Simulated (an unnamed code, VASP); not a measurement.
One calculation of BaAl2Os, two programs

```
Ba Al Os
1.0
     1.86820    1.07860    6.57405
    -1.86820    1.07860    6.57405
     0.00000   -2.15721    6.57405
Ba Al Os
1 2 1
Direct
  0.00000 0.00000 0.00000
  0.22200 0.22200 0.22200
  0.77800 0.77800 0.77800
  0.50000 0.50000 0.50000
```

Alike in both runs: task single point; functional PBE; k mesh 6 × 6 × 6; occupations gaussian, width 0.1 eV; no spin polarisation.

|  | VASP | unnamed code |
| --- | --- | --- |
| version | VASP 6.6.1 | unnamed code |
| potentials or method | VASP PAW PBE potentials, release 64 (Ba_sv, Al, Os) | scalar-relativistic, plane waves, PAW |
| plane-wave cutoff (eV) | 520 | 420 |
| valence electrons in the cell | 24 | 32 |

|  | VASP | unnamed code | unnamed code less VASP |
| --- | --- | --- | --- |
| gap on the k mesh at the Fermi level (eV) | none | none | - |
| pressure (GPa) | 18.4 | 17.5 | -0.86 |
| traceless stress, the component that is largest in VASP (GPa) | -4.70 | -4.63 | +0.063 |
| rms of the force components (eV/Å) | 0.477 | 0.467 | -0.0103 |

Atom by atom the forces differ by 0.010 eV/Å (rms over components). A gap of «none» marks a metal or a gap that the smearing closes. VASP's potentials hold 24 valence electrons a cell and the unnamed code's 32, so a difference there can come from the potentials and not from the codes.

Neither program's run includes spin-orbit coupling.

Time and hardware:

- unnamed code: 3.6 s of wall time on 1 thread of an Arm Neoverse V1, started by `dft run input.yaml --threads 1 --pin off --max-ram 2560MiB --backend cpu --events-out ev --progress --plain --runs-dir out`.

Each run was timed once on a shared host, so it is rough. A run may also have computed things that aren't shown. The unnamed code was a development build. These times show the scale of the cost.
